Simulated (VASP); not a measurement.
# AlC3H9 in VASP: single point with PBE+D3(BJ)

Aim: the single point of AlC3H9 with PBE+D3(BJ).

Everything below comes from runs of VASP 6.6.1. Logs are shortened: lines on timing, memory, paths and dates and some standing lists are left out, and cuts for length are marked.

### 1 The cell of the first run

The cell holds a molecule in a box, 13 atoms: a = 15.282 Å, b = 15.782 Å, c = 16.282 Å, α = 90.00°, β = 90.00°, γ = 90.00°.

### 2 Single point, PBE+D3(BJ)

File INCAR:

```
ALGO     = Normal         # electronic algorithm
EDIFF    = 1E-6           # SCF threshold, eV
ENCUT    = 520            # plane-wave cutoff, eV
GGA      = PE             # functional
GGA_COMPAT= F            
ISIF     = 2              # what is computed and relaxed
ISMEAR   = 0              # smearing method
IVDW     = 12             # dispersion correction
LASPH    = T              # aspherical terms in the spheres
LCHARG   = F              # write CHGCAR
LREAL    = F              # projectors in reciprocal space
LWAVE    = F              # write WAVECAR
NBANDS   = 24             # bands
NELM     = 120            # most SCF steps
NELMDL   = -8           
PREC     = Accurate       # precision mode
SIGMA    = 0.005          # smearing width, eV
```

File KPOINTS:

```
k-points
0
Gamma
  1 1 1
```

File POSCAR:

```
AlH9C3
1.0
   15.2819854619      0.0000000000      0.0000000000
    0.0000000000     15.7819854619      0.0000000000
    0.0000000000      0.0000000000     16.2819854619
Al C H
1 3 9
Direct
    0.5030010136      0.5042446780      0.4995358617
    0.5508926626      0.4198296934      0.5761601841
    0.3985587405      0.5690779751      0.5316563757
    0.5566754042      0.5232114761      0.3913249390
    0.6074677585      0.3853827499      0.5513065389
    0.5715429952      0.4496455474      0.6341931882
    0.5009438894      0.3725909289      0.5930763134
    0.3884644043      0.6260650093      0.4940532332
    0.3394204023      0.5296562027      0.5247671307
    0.4004666147      0.5885443862      0.5965148076
    0.5116584750      0.5038907759      0.3418117441
    0.6180211581      0.4880818097      0.3824533859
    0.5703856016      0.5908449874      0.3807370473
```

Potentials or basis: VASP PAW PBE potentials, release 64 (Al, C, H).

The run is started by

```bash
$ cat potpaw_PBE.64/Al/POTCAR potpaw_PBE.64/C/POTCAR potpaw_PBE.64/H/POTCAR > POTCAR
$ mpirun -np 1 vasp_gam > vasp.out
```

OUTCAR:

```text
EDIFF = 1E-6
   ENCUT = 520
   GGA = PE
   ISIF = 2
   ISMEAR = 0
   IVDW = 12
   LASPH = T
   LREAL = F
   NELM = 120
   NELMDL = -8
   PREC = Accurate
 IVDW          = 12

 ion  position               nearest neighbor table
   1  0.503  0.504  0.500-   4 1.97   2 1.97   3 1.97
   2  0.551  0.420  0.576-   5 1.10   6 1.10   7 1.10   1 1.97
   3  0.399  0.569  0.532-   8 1.10  10 1.10   9 1.10   1 1.97
   4  0.557  0.523  0.391-  12 1.10  13 1.10  11 1.10   1 1.97
   5  0.607  0.385  0.551-   2 1.10
   6  0.572  0.450  0.634-   2 1.10
   7  0.501  0.373  0.593-   2 1.10
   8  0.388  0.626  0.494-   3 1.10
   9  0.339  0.530  0.525-   3 1.10
  10  0.400  0.589  0.597-   3 1.10
  11  0.512  0.504  0.342-   4 1.10
  12  0.618  0.488  0.382-   4 1.10
  13  0.570  0.591  0.381-   4 1.10

  LATTYP: Found a simple orthorhombic cell.
 ALAT       =    15.2819854619
 B/A-ratio  =     1.0327182617
 C/A-ratio  =     1.0654365234

  Lattice vectors:

 A1 = (  15.2819854619,   0.0000000000,   0.0000000000)
 A2 = (   0.0000000000,  15.7819854619,   0.0000000000)
 A3 = (   0.0000000000,   0.0000000000,  16.2819854619)

Analysis of symmetry for initial positions (statically):
=====================================================================
 Subroutine PRICEL returns:
 Original cell was already a primitive cell.

 Routine SETGRP: Setting up the symmetry group for a
 simple orthorhombic supercell.

 Subroutine GETGRP returns: Found  1 space group operations
 (whereof  1 operations were pure point group operations)
 out of a pool of  8 trial point group operations.

The static configuration has the point symmetry C_1 .

Analysis of symmetry for dynamics (positions and initial velocities):
=====================================================================
 Subroutine PRICEL returns:
 Original cell was already a primitive cell.

 Routine SETGRP: Setting up the symmetry group for a
 simple orthorhombic supercell.

 Subroutine GETGRP returns: Found  1 space group operations
 (whereof  1 operations were pure point group operations)
 out of a pool of  8 trial point group operations.

The dynamic configuration has the point symmetry C_1 .

 Subroutine INISYM returns: Found  1 space group operations
 (whereof  1 operations are pure point group operations),
 and found     1 'primitive' translations

----------------------------------------------------------------------------------------

                                     Primitive cell

  volume of cell :    3926.8904

  direct lattice vectors                    reciprocal lattice vectors
    15.281985462  0.000000000  0.000000000     0.065436523  0.000000000  0.000000000
     0.000000000 15.781985462  0.000000000     0.000000000  0.063363384  0.000000000
     0.000000000  0.000000000 16.281985462     0.000000000  0.000000000  0.061417571

  length of vectors
    15.281985462 15.781985462 16.281985462     0.065436523  0.063363384  0.061417571

  position of ions in fractional coordinates (direct lattice)
     0.503001014  0.504244678  0.499535862
     0.550892663  0.419829693  0.576160184
     0.398558741  0.569077975  0.531656376
     0.556675404  0.523211476  0.391324939
     0.607467759  0.385382750  0.551306539
     0.571542995  0.449645547  0.634193188
     0.500943889  0.372590929  0.593076313
     0.388464404  0.626065009  0.494053233
     0.339420402  0.529656203  0.524767131
     0.400466615  0.588544386  0.596514808
     0.511658475  0.503890776  0.341811744
     0.618021158  0.488081810  0.382453386
     0.570385602  0.590844987  0.380737047

  ion indices of the primitive-cell ions
   primitive index   ion index
                 1           1
                 2           2
                 3           3
                 4           4
                 5           5
                 6           6
                 7           7
                 8           8
                 9           9
                10          10
                11          11
                12          12
                13          13

----------------------------------------------------------------------------------------

 KPOINTS: k-points

Automatic generation of k-mesh.
 Grid dimensions read from file:
 generate k-points for:    1    1    1

 Generating k-lattice:

  Cartesian coordinates                     Fractional coordinates (reciprocal lattice)
     0.065436523  0.000000000  0.000000000     1.000000000  0.000000000  0.000000000
     0.000000000  0.063363384  0.000000000     0.000000000  1.000000000  0.000000000
     0.000000000  0.000000000  0.061417571     0.000000000  0.000000000  1.000000000

  Length of vectors
     0.065436523  0.063363384  0.061417571

  Shift w.r.t. Gamma in fractional coordinates (k-lattice)
     0.000000000  0.000000000  0.000000000

 Subroutine IBZKPT returns following result:
 ===========================================

 Found      1 irreducible k-points:

 Following reciprocal coordinates:
            Coordinates               Weight
  0.000000  0.000000  0.000000      1.000000
   k-points           NKPTS =      1   k-points in BZ     NKDIM =      1   number of bands    NBANDS=     24
   number of dos      NEDOS =    301   number of ions     NIONS =     13
   total plane-waves  NPLWV = ******
   dimension x,y,z NGX =   120 NGY =  120 NGZ =  126
   dimension x,y,z NGXF=   240 NGYF=  240 NGZF=  252
   ions per type =               1   3   9
   NGX,Y,Z   is equivalent  to a cutoff of  13.05, 12.64, 12.87 a.u.
   NGXF,Y,Z  is equivalent  to a cutoff of  26.11, 25.28, 25.73 a.u.
 SYSTEM =  unknown system
   PREC   = accura    normal or accurate (medium, high low for compatibility)
   ISTART =      0    job   : 0-new  1-cont  2-samecut
   ICHARG =      2    charge: 1-file 2-atom 10-const
   ISPIN  =      1    spin polarized calculation?
   LNONCOLLINEAR =      F non collinear calculations
   LSORBIT =      F    spin-orbit coupling
   LASPH  =      T    aspherical Exc in radial PAW
   ENCUT  =  520.0 eV  38.22 Ry    6.18 a.u.  28.41 29.34 30.27*2*pi/ulx,y,z
   NELM   =    120;   NELMIN=  2; NELMDL= -8     # of ELM steps
   EDIFF  = 0.1E-05   stopping-criterion for ELM
   LREAL  =      F    real-space projection
   EDIFFG = 0.1E-04   stopping-criterion for IOM
   NSW    =      0    number of steps for IOM
   IBRION =     -1    ionic relax: 0-MD 1-quasi-New 2-CG
   NFREE  =      0    steps in history (QN), initial steepest desc. (CG)
   ISIF   =      2    stress and relaxation
   ISYM   =      2    0-nonsym 1-usesym 2-fastsym
   POTIM  = 0.5000    time-step for ionic-motion
   TEBEG  =    0.0;   TEEND  =   0.0 temperature during run
   PSTRESS=    0.0 pullay stress
   NELECT =      24.0000    total number of electrons
   NUPDOWN=      -1.0000    fix difference up-down
   EMIN   =  10.00;   EMAX   =-10.00  energy-range for DOS
   EFERMI =   0.00;   METHOD = LEGACY
   ISMEAR =     0;   SIGMA  =   0.01  broadening in eV -4-tet -1-fermi 0-gaus
   EFERMI_NEDOS =   21; number of points for ismear=-14 and -15
   IALGO  =     38    algorithm
   IMIX   =      4    mixing-type and parameters
     AMIX     =   0.40;   BMIX     =  1.00
     AMIX_MAG =   1.60;   BMIX_MAG =  1.00
  volume/ion in A,a.u.               =     302.07      2038.46
  Fermi-wavevector in a.u.,A,eV,Ry     =   0.299315  0.565624  1.218942  0.089590
  Thomas-Fermi vector in A             =   1.166590
   LORBIT       =      0    0 simple, 1 ext, 2 COOP (PROOUT), +10 PAW based schemes
   GGA     = PE    functional components
   LHFCALC =     F    Hartree Fock is set to
   AEXX    =    0.0000 exact exchange contribution
   IVDW    =    12    specifies the selected vdW correction
   LEPSILON=     F    determine dielectric tensor
   LRPA    =     F    only Hartree local field effects (RPA)
 non-spin polarized calculation
 Gauss-broadening in eV      SIGMA  =   0.01
  energy-cutoff  :      520.00
  volume of cell :     3926.89
 maximum number of plane-waves:     52832
 NGX is ok and might be reduce to   120
   NGX = 57   NGY = 59   NGZ = 61

 number of electron      24.0000001 magnetization

 Free energy of the ion-electron system (eV)
  ---------------------------------------------------
  ext. energy  EPLUGINS =         0.00000000
  ---------------------------------------------------
  free energy    TOTEN  =       -63.55143998 eV

  energy without entropy =      -63.55143998  energy(sigma->0) =      -63.55143998

 E-fermi :  -6.1034     XC(G=0):  -0.4691

 val. band max:       -6.1408870586   @ k =   0.0000   0.0000   0.0000
 cond. band min:      -1.0694705399   @ k =   0.0000   0.0000   0.0000
 fundamental gap:      5.0714165187
 Fermi energy:        -6.1033546319

 k-point     1 :       0.0000    0.0000    0.0000
  band No.  band energies     occupation
      1     -16.4756      2.00000
      2     -16.1354      2.00000
      3     -16.1194      2.00000
      4      -9.2905      2.00000
      5      -9.2785      2.00000
      6      -9.2577      2.00000
[... 16 lines left out ...]
     23       0.8891      0.00000
     24       0.9202      0.00000

------------------------ aborting loop because EDIFF is reached ----------------------------------------

 Edisp (eV)   -0.21222

 E8    (eV) :    -0.0677

  FORCE on cell =-STRESS in cart. coord.  units (eV):
  Direction    XX          YY          ZZ          XY          YZ          ZX
  --------------------------------------------------------------------------------------
  -------------------------------------------------------------------------------------
  Total      -0.07917    -0.06139    -0.10109     0.00400     0.00150     0.02035
  in kB      -0.03230    -0.02505    -0.04125     0.00163     0.00061     0.00830
  external pressure =       -0.03 kB  Pullay stress =        0.00 kB

 VOLUME and BASIS-vectors are now :
 -----------------------------------------------------------------------------
  energy-cutoff  :      520.00
  volume of cell :     3926.89
      direct lattice vectors                 reciprocal lattice vectors
    15.281985462  0.000000000  0.000000000     0.065436523  0.000000000  0.000000000
     0.000000000 15.781985462  0.000000000     0.000000000  0.063363384  0.000000000
     0.000000000  0.000000000 16.281985462     0.000000000  0.000000000  0.061417571

 POSITION                                       TOTAL-FORCE (eV/Angst)
 -----------------------------------------------------------------------------------
      7.68685      7.95798      8.13344         0.016776      0.008190      0.009599
      8.41873      6.62575      9.38103        -0.020663      0.002626     -0.020295
      6.09077      8.98118      8.65642         0.016713     -0.021537     -0.018860
      8.50711      8.25732      6.37155        -0.018087     -0.006398      0.002849
      9.28331      6.08210      8.97637         0.023366     -0.014497     -0.007086
      8.73431      7.09630     10.32592         0.005109      0.016660      0.017826
      7.65542      5.88022      9.65646        -0.013230     -0.009933      0.007182
      5.93651      9.88055      8.04417        -0.005994      0.025771     -0.014692
      5.18702      8.35903      8.54425        -0.019141     -0.012252     -0.001957
      6.11992      9.28840      9.71245         0.006384      0.004935      0.025652
      7.81916      7.95240      5.56537        -0.013089     -0.002788     -0.005512
      9.44459      7.70290      6.22710         0.020610     -0.012003      0.001481
      8.71662      9.32471      6.19916         0.001246      0.021224      0.003812
 -----------------------------------------------------------------------------------
    total drift:                               -0.000148      0.000114     -0.000131

  FREE ENERGIE OF THE ION-ELECTRON SYSTEM (eV)
  ---------------------------------------------------
  free  energy   TOTEN  =       -63.7636609534 eV

  energy  without entropy=      -63.7636609534  energy(sigma->0) =      -63.76366095
```

Run time: 6.8 min. Hardware: 1 thread of Intel Xeon 8481C, shared host; peak memory 2.6 GiB.

What came out:

- Free energy: -63.7637 eV
- Largest force: 0.033 eV/Å
- Gap between the frontier levels: 5.07 eV
- Dispersion energy per atom: -0.016 eV

Forces on the atoms (eV/Å):
```
Al   0.017  0.008  0.010
C   -0.021  0.003 -0.020
C    0.017 -0.022 -0.019
C   -0.018 -0.006  0.003
H    0.023 -0.014 -0.007
H    0.005  0.017  0.018
H   -0.013 -0.010  0.007
H   -0.006  0.026 -0.015
H   -0.019 -0.012 -0.002
H    0.006  0.005  0.026
H   -0.013 -0.003 -0.006
H    0.021 -0.012  0.001
H    0.001  0.021  0.004
```

Levels at points of the mesh, in eV from the valence-band top:
```tsv
k point	band 10	band 11	band 12	band 13	band 14	band 15
(0.00, 0.00, 0.00)	-2.62	-0.01	0.00	5.07	5.34	6.23
```
